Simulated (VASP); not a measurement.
# Co2Si8As (a cell with a defect) in VASP: relaxation of the atoms with PBE

Aim: the relaxation of the atoms of Co2Si8As (a cell with a defect) with PBE.

All numbers are computed with VASP 6.6.1; they aren't measurements. Logs are shortened: lines on timing, memory, paths and dates and some standing lists are left out, and cuts for length are marked.

## (1) The cell of the first run

The cell holds a defect, 11 atoms: a = 5.360 Å, b = 5.360 Å, c = 5.360 Å, α = 90.00°, β = 90.00°, γ = 90.00°.

## (2) Relaxation of the atoms, PBE

File INCAR:

```
SYSTEM = Co2Si8As
ALGO = Normal ; EDIFF = 1E-7
EDIFFG = -0.02 ; ENCUT = 520
GGA = PE ; GGA_COMPAT = .FALSE.
IBRION = 2 ; ISIF = 2
ISMEAR = 1 ; LASPH = .TRUE.
LCHARG = .FALSE. ; LREAL = .FALSE.
LWAVE = .FALSE. ; NELM = 120
NELMIN = 4 ; NSW = 90
PREC = Accurate ; SIGMA = 0.1
```

File KPOINTS:

```
k-points
0
G
  3 3 3
  0 0 0
```

File POSCAR:

```
Co2Si8As
1.0
    5.3602887400      0.0000000000      0.0000000000
    0.0000000000      5.3602887400      0.0000000000
    0.0000000000      0.0000000000      5.3602887400
As Co Si
1 2 8
Direct
   -0.5000000000     -0.5000000000      0.0000000000
   -0.0144841100      0.5056417500      0.4990925500
    0.4854556300     -0.0327866100      0.5009558600
    0.2643935400      0.2638719600      0.7289580600
    0.2500000000      0.7500000000      0.2500000000
    0.7500000000      0.2500000000      0.2500000000
    0.7500000000      0.7500000000      0.7500000000
    0.2646349400      0.2632729000      0.2709935400
    0.2500000000      0.7500000000      0.7500000000
    0.7500000000      0.2500000000      0.7500000000
    0.7500000000      0.7500000000      0.2500000000
```

Potentials or basis: VASP PAW PBE potentials, release 64 (As, Co, Si).

Command:

```bash
cat potpaw_PBE.64/As/POTCAR potpaw_PBE.64/Co/POTCAR potpaw_PBE.64/Si/POTCAR > POTCAR
mpirun -np 1 vasp_std > vasp.out
```

OUTCAR:

```text
SYSTEM = Co2Si8As
   EDIFF = 1E-7
   EDIFFG = -0.02
   ENCUT = 520
   GGA = PE
   IBRION = 2
   ISIF = 2
   ISMEAR = 1
   LASPH = .TRUE.
   LREAL = .FALSE.
   NELM = 120
   NELMIN = 4
   NSW = 90
   PREC = Accurate

 ion  position               nearest neighbor table
   1  0.500  0.500  0.000-   4 2.30   8 2.30   6 2.32   7 2.32   5 2.32   9 2.32  10 2.32  11 2.32

   2  0.986  0.506  0.499-  11 2.26   7 2.26   6 2.29  10 2.30   8 2.33   4 2.33   5 2.35   9 2.35

   3  0.485  0.967  0.501-   9 2.18   5 2.18   7 2.27  11 2.28   4 2.33   8 2.33  10 2.47   6 2.47

   4  0.264  0.264  0.729-   1 2.30   3 2.33   2 2.33   8 2.45  10 2.61   9 2.61   9 2.76  10 2.76
                             8 2.91
   5  0.250  0.750  0.250-   3 2.18   1 2.32   2 2.35   8 2.61   9 2.68  11 2.68   9 2.68  11 2.68
                             8 2.75
   6  0.750  0.250  0.250-   2 2.29   1 2.32   3 2.47   8 2.61  10 2.68  11 2.68  10 2.68  11 2.68
                             8 2.76
   7  0.750  0.750  0.750-   2 2.26   3 2.27   1 2.32   9 2.68  10 2.68  11 2.68  11 2.68  10 2.68
                             9 2.68
   8  0.265  0.263  0.271-   1 2.30   2 2.33   3 2.33   4 2.45   6 2.61   5 2.61   5 2.75   6 2.76
                             4 2.91
   9  0.250  0.750  0.750-   3 2.18   1 2.32   2 2.35   4 2.61   5 2.68   7 2.68   5 2.68   7 2.68
                             4 2.76
  10  0.750  0.250  0.750-   2 2.30   1 2.32   3 2.47   4 2.61   6 2.68   7 2.68   6 2.68   7 2.68
                             4 2.76
  11  0.750  0.750  0.250-   2 2.26   3 2.28   1 2.32   5 2.68   6 2.68   7 2.68   7 2.68   6 2.68
                             5 2.68

  LATTYP: Found a simple cubic cell.
 ALAT       =     5.3602887400

  Lattice vectors:

 A1 = (   5.3602887400,   0.0000000000,   0.0000000000)
 A2 = (   0.0000000000,   5.3602887400,   0.0000000000)
 A3 = (   0.0000000000,   0.0000000000,   5.3602887400)

Analysis of symmetry for initial positions (statically):
=====================================================================
 Subroutine PRICEL returns:
 Original cell was already a primitive cell.

 Routine SETGRP: Setting up the symmetry group for a
 simple cubic supercell.

 Subroutine GETGRP returns: Found  1 space group operations
 (whereof  1 operations were pure point group operations)
 out of a pool of 48 trial point group operations.

The static configuration has the point symmetry C_1 .

Analysis of symmetry for dynamics (positions and initial velocities):
=====================================================================
 Subroutine PRICEL returns:
 Original cell was already a primitive cell.

 Routine SETGRP: Setting up the symmetry group for a
[... 133 lines left out ...]
     AMIX_MAG =   1.60;   BMIX_MAG =  1.00
  volume/ion in A,a.u.               =      14.00        94.49
  Fermi-wavevector in a.u.,A,eV,Ry     =   1.161469  2.194858 18.354392  1.349010
  Thomas-Fermi vector in A             =   2.298040
   LORBIT       =      0    0 simple, 1 ext, 2 COOP (PROOUT), +10 PAW based schemes
   GGA     = PE    functional components
   LHFCALC =     F    Hartree Fock is set to
   AEXX    =    0.0000 exact exchange contribution
   IVDW    =     0    specifies the selected vdW correction
   LEPSILON=     F    determine dielectric tensor
   LRPA    =     F    only Hartree local field effects (RPA)
 conjugate gradient relaxation of ions
 non-spin polarized calculation
 Methfessel and Paxton  Order N= 1 SIGMA  =   0.10
  energy-cutoff  :      520.00
  volume of cell :      154.02
 maximum number of plane-waves:      4160
   NGX = 19   NGY = 19   NGZ = 19

--------------------------------------- Ionic step        1  -------------------------------------------

 number of electron      55.0000004 magnetization

 Free energy of the ion-electron system (eV)
  ---------------------------------------------------
  ext. energy  EPLUGINS =         0.00000000
  ---------------------------------------------------
  free energy    TOTEN  =       -58.06211197 eV

  energy without entropy =      -58.05440669  energy(sigma->0) =      -58.05954354

------------------------ aborting loop because EDIFF is reached ----------------------------------------

  FORCE on cell =-STRESS in cart. coord.  units (eV):
  Direction    XX          YY          ZZ          XY          YZ          ZX
  --------------------------------------------------------------------------------------
  -------------------------------------------------------------------------------------
  Total       17.7246183     17.0390938     15.2196767     -0.5187629     -0.0401938      0.0360307
  in kB      184.3838676    177.2525628    158.3257144     -5.3965348     -0.4181245      0.3748161
  external PRESSURE =     173.3207149 kB  Pullay stress =       0.0000000 kB
[... 32 lines left out ...]
--------------------------------------- Ionic step        2  -------------------------------------------

 number of electron      54.9999997 magnetization

 E-fermi :  10.0249     XC(G=0): -11.3097

 val. band max:        9.9719630197   @ k =  -0.3333   0.3333   0.3333
 cond. band min:      10.0314403212   @ k =   0.0000   0.0000   0.3333
 fundamental gap:      0.0594773015
 Fermi energy:        10.0248856343

 k-point     1 :       0.0000    0.0000    0.0000
  band No.  band energies     occupation
      1      -5.3886      2.00000
      2      -1.4950      2.00000
      3      -0.2255      2.00000
      4      -0.1966      2.00000
      5      -0.1714      2.00000
      6       2.4132      2.00000
[... 576 lines left out ...]
  FREE ENERGIE OF THE ION-ELECTRON SYSTEM (eV)
  ---------------------------------------------------
  free  energy   TOTEN  =       -60.3951086041 eV

  energy  without entropy=      -60.3908284312  energy(sigma->0) =      -60.39368188

[... ionic steps 4 to 45 ...]

--------------------------------------- Ionic step       46  -------------------------------------------

 number of electron      54.9999988 magnetization

------------------------ aborting loop because EDIFF is reached ----------------------------------------
[... 85 lines left out ...]
--------------------------------------- Ionic step       48  -------------------------------------------

 number of electron      54.9999987 magnetization

 Free energy of the ion-electron system (eV)
  ---------------------------------------------------
  ext. energy  EPLUGINS =         0.00000000
  ---------------------------------------------------
  free energy    TOTEN  =       -60.71099855 eV

  energy without entropy =      -60.71591064  energy(sigma->0) =      -60.71263591

 E-fermi :   9.9280     XC(G=0): -11.3132

 val. band max:        9.9070998069   @ k =   0.0000   0.3333   0.3333
 cond. band min:       9.9821364445   @ k =   0.3333   0.0000   0.3333
 fundamental gap:      0.0750366376
 Fermi energy:         9.9280065044

 k-point     1 :       0.0000    0.0000    0.0000
  band No.  band energies     occupation
      1      -5.0872      2.00000
      2      -1.6331      2.00000
      3      -0.1985      2.00000
      4      -0.1236      2.00000
      5      -0.0899      2.00000
      6       2.3253      2.00000
[... 531 lines left out ...]
  FREE ENERGIE OF THE ION-ELECTRON SYSTEM (eV)
  ---------------------------------------------------
  free  energy   TOTEN  =       -60.7109985471 eV

  energy  without entropy=      -60.7159106398  energy(sigma->0) =      -60.71263591

 reached required accuracy - stopping structural energy minimisation
```

OSZICAR:

```text
N       E                     dE             d eps       ncg     rms          rms(c)
DAV:   1     0.336533083471E+03    0.33653E+03   -0.22588E+04   924   0.156E+03
DAV:   2    -0.231379748629E+02   -0.35967E+03   -0.35257E+03   926   0.340E+02
DAV:   3    -0.596496387643E+02   -0.36512E+02   -0.35670E+02  1238   0.111E+02
DAV:   4    -0.611438971910E+02   -0.14943E+01   -0.14786E+01  1152   0.227E+01
[... 519 lines left out ...]
DAV:   4    -0.607110197990E+02    0.34024E-05   -0.25030E-04  1396   0.212E-01    0.419E-02
DAV:   5    -0.607109997350E+02    0.20064E-04   -0.13411E-04  1430   0.149E-01    0.140E-02
DAV:   6    -0.607109987992E+02    0.93583E-06   -0.10494E-05  1326   0.314E-02    0.592E-03
DAV:   7    -0.607109986012E+02    0.19797E-06   -0.19633E-06  1351   0.164E-02    0.211E-03
DAV:   8    -0.607109985471E+02    0.54168E-07   -0.21814E-07   578   0.624E-03
  48 F= -.60710999E+02 E0= -.60712636E+02  d E =-.368683E-03
```

CONTCAR:

```text
Co2Si8As
   1.00000000000000
     5.3602887399999997    0.0000000000000000    0.0000000000000000
     0.0000000000000000    5.3602887399999997    0.0000000000000000
     0.0000000000000000    0.0000000000000000    5.3602887399999997
  As              Co              Si
     1     2     8
Direct
     0.5004557469291407    0.4492069143074500    0.9998861653071374
     0.9997040881721407    0.5273586168865028    0.5005937096286731
     0.4999641248759185    0.9881669873014088    0.4993976014798454
     0.2214487315142490    0.2308586465640616    0.7280896565523950
     0.2321739948203683    0.7781650892559377    0.2356192368846330
     0.7796780229847903    0.2302857357464388    0.2715763141651302
     0.7669254467034874    0.7783622612767598    0.7647241600112759
     0.2209301388398334    0.2308702940931969    0.2714872290762812
     0.2321880463352066    0.7788423269547972    0.7646870745687606
     0.7794041518524339    0.2300702165054267    0.7282953932218585
     0.7671275069724315    0.7778129111080189    0.2356434691040044

  0.00000000E+00  0.00000000E+00  0.00000000E+00
  0.00000000E+00  0.00000000E+00  0.00000000E+00
  0.00000000E+00  0.00000000E+00  0.00000000E+00
  0.00000000E+00  0.00000000E+00  0.00000000E+00
  0.00000000E+00  0.00000000E+00  0.00000000E+00
  0.00000000E+00  0.00000000E+00  0.00000000E+00
  0.00000000E+00  0.00000000E+00  0.00000000E+00
  0.00000000E+00  0.00000000E+00  0.00000000E+00
  0.00000000E+00  0.00000000E+00  0.00000000E+00
  0.00000000E+00  0.00000000E+00  0.00000000E+00
  0.00000000E+00  0.00000000E+00  0.00000000E+00
```

Wall time 70 min (1 thread of Intel Xeon 8259CL, shared host); peak memory 0.28 GiB.

Results:

| Item | Value |
| --- | --- |
| Free energy | -60.7110 eV |
| Energy gained by relaxing | 240.8 meV/atom |
| Ionic steps | 48 |
| Pressure after relaxing | 11.5 GPa |
| Largest force after relaxing | 0.017 eV/Å |
| Band gap on the k mesh | zero (an odd number of electrons rules out a gap without spin polarisation) |

Forces in eV/Å, atoms in the order of the input:
```
As  -0.015  0.002  0.004
Co   0.016 -0.007 -0.002
Co  -0.006  0.002  0.005
Si  -0.003  0.001  0.002
Si   0.004 -0.007 -0.013
Si  -0.012  0.008 -0.007
Si   0.003 -0.003  0.001
Si   0.004  0.005 -0.003
Si   0.009 -0.004  0.012
Si  -0.005  0.005  0.004
Si   0.006 -0.003 -0.003
```

Stress tensor (GPa, compression positive):
```
14.95  0.04  0.00
 0.04 12.01  0.03
 0.00  0.03  7.50
```

Step by step:
```csv
step,energy change (eV),largest force (eV/Å),pressure (GPa)
1,0.0000,2.6726,17.33
3,-2.3330,1.0676,12.33
5,-2.5137,0.3651,10.99
7,-2.5591,0.1793,10.21
9,-2.5715,0.2980,9.99
11,-2.5972,0.3899,10.29
13,-2.6257,0.2126,10.76
15,-2.6303,0.1324,10.97
17,-2.6330,0.0974,11.01
19,-2.6355,0.0445,11.00
21,-2.6362,0.0479,11.03
23,-2.6369,0.0326,11.06
25,-2.6375,0.0326,11.08
27,-2.6378,0.0281,11.13
29,-2.6384,0.0363,11.21
31,-2.6402,0.0712,11.37
33,-2.6403,0.0811,11.39
35,-2.6408,0.0821,11.43
37,-2.6409,0.1047,11.62
39,-2.6420,0.0880,11.51
41,-2.6444,0.0853,11.50
43,-2.6466,0.0637,11.48
45,-2.6478,0.0492,11.48
47,-2.6485,0.0359,11.50
48,-2.6489,0.0170,11.49
```

Final structure:
```
CELL_PARAMETERS angstrom
5.36029 0.00000 0.00000
0.00000 5.36029 0.00000
0.00000 0.00000 5.36029
ATOMIC_POSITIONS crystal
As 0.50046 0.44921 0.99989
Co 0.99970 0.52736 0.50059
Co 0.49996 0.98817 0.49940
Si 0.22145 0.23086 0.72809
Si 0.23217 0.77817 0.23562
Si 0.77968 0.23029 0.27158
Si 0.76693 0.77836 0.76472
Si 0.22093 0.23087 0.27149
Si 0.23219 0.77884 0.76469
Si 0.77940 0.23007 0.72830
Si 0.76713 0.77781 0.23564
```

Levels at points of the mesh, in eV from the Fermi level:
| k point | band 23 | band 24 | band 25 | band 26 | band 27 | band 28 | band 29 | band 30 | band 31 | band 32 |
| --- | --- | --- | --- | --- | --- | --- | --- | --- | --- | --- |
| (0.00, 0.00, 0.00) | -2.30 | -1.77 | -0.85 | -0.78 | -0.74 | 0.26 | 0.55 | 0.85 | 1.08 | 1.52 |

Caveat: the k points lie up to 0.39 Å⁻¹ apart, too coarse for converged energies and pressures of a metal; an odd number of electrons without spin polarisation forces a metal; a magnetic or distorted state may lie lower. Spin polarisation is off, so any magnetic state and its effect on volume and gap are missing.

The gap in the log of VASP goes by the Fermi energy; the results here count the filled bands.